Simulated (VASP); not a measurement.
CdO2: single point with r2SCAN+rVV10

The system is CdO2.

```
Cd O
1.0
     4.78731    0.00000    0.00000
     0.00000    4.81070    0.00000
     0.00000    0.00000    3.35186
Cd O
2 4
Direct
  0.50000 0.50000 0.50000
  0.00000 0.00000 0.00000
  0.81451 0.18463 0.50000
  0.18549 0.81537 0.50000
  0.31451 0.31537 0.00000
  0.68549 0.68463 0.00000
```

```
Program                : VASP 6.6.1
Task                   : single point
Functional             : r2SCAN
Dispersion             : rVV10
Potentials or basis    : VASP PAW PBE potentials, release 64 (Cd, O)
Cutoff                 : 520 eV
k mesh                 : 6 × 6 × 8
Occupations            : fermi-dirac, width 0.03 eV
Spin                   : no spin polarisation
Dipole correction      : no
Further INCAR settings : ALGO = Normal; EDIFF = 1e-06; NBANDS = 33
```

```
Pressure               : 3.1 GPa
Largest force          : 0.092 eV/Å
Band gap on the k mesh : zero (bands 24 and 25 overlap by 1.13 eV)
```

Forces on the atoms (eV/Å):
```
Cd   0.000  0.000  0.000
Cd   0.000  0.000  0.000
O   -0.065  0.065  0.000
O    0.065 -0.065  0.000
O   -0.065 -0.065  0.000
O    0.065  0.065  0.000
```

Stress tensor (GPa, compression positive):
```
2.44 0.00 0.00
0.00 2.43 0.00
0.00 0.00 4.35
```

Levels at points of the mesh, in eV from the Fermi level:
| k point | band 20 | band 21 | band 22 | band 23 | band 24 | band 25 | band 26 | band 27 | band 28 | band 29 |
| --- | --- | --- | --- | --- | --- | --- | --- | --- | --- | --- |
| (0.00, 0.00, 0.00) | -1.43 | -0.44 | -0.42 | -0.01 | 0.51 | 0.62 | 0.62 | 4.93 | 9.72 | 9.74 |
| (0.50, 0.00, 0.00) | -1.66 | -0.67 | -0.67 | 0.16 | 0.16 | 0.52 | 0.52 | 7.55 | 7.55 | 10.36 |
| (0.00, 0.50, 0.00) | -1.66 | -0.68 | -0.68 | 0.16 | 0.16 | 0.52 | 0.52 | 7.54 | 7.54 | 10.38 |
| (0.50, 0.50, 0.00) | -1.79 | -1.04 | -1.04 | -0.33 | -0.33 | 0.58 | 0.58 | 8.44 | 8.44 | 9.76 |
| (0.00, 0.00, 0.50) | -1.27 | -1.05 | -1.05 | -0.65 | -0.65 | -0.60 | -0.60 | 9.73 | 9.73 | 12.70 |
| (0.50, 0.00, 0.50) | -2.77 | -0.78 | -0.78 | -0.67 | -0.67 | 0.96 | 0.96 | 10.44 | 10.44 | 10.83 |
| (0.00, 0.50, 0.50) | -2.77 | -0.80 | -0.80 | -0.66 | -0.66 | 0.96 | 0.96 | 10.43 | 10.43 | 10.84 |
| (0.50, 0.50, 0.50) | -0.64 | -0.58 | -0.58 | -0.51 | -0.51 | -0.46 | -0.46 | 9.77 | 9.77 | 11.07 |

Wall time 4.5 min on 1 thread of Intel(R) Xeon(R) 6975P-C (Granite Rapids), on a shared host, peak memory 0.45 GiB.

Caveat: the cell stands under pressure; the PAW data sets were made with another functional, which shifts forces and pressure a little.
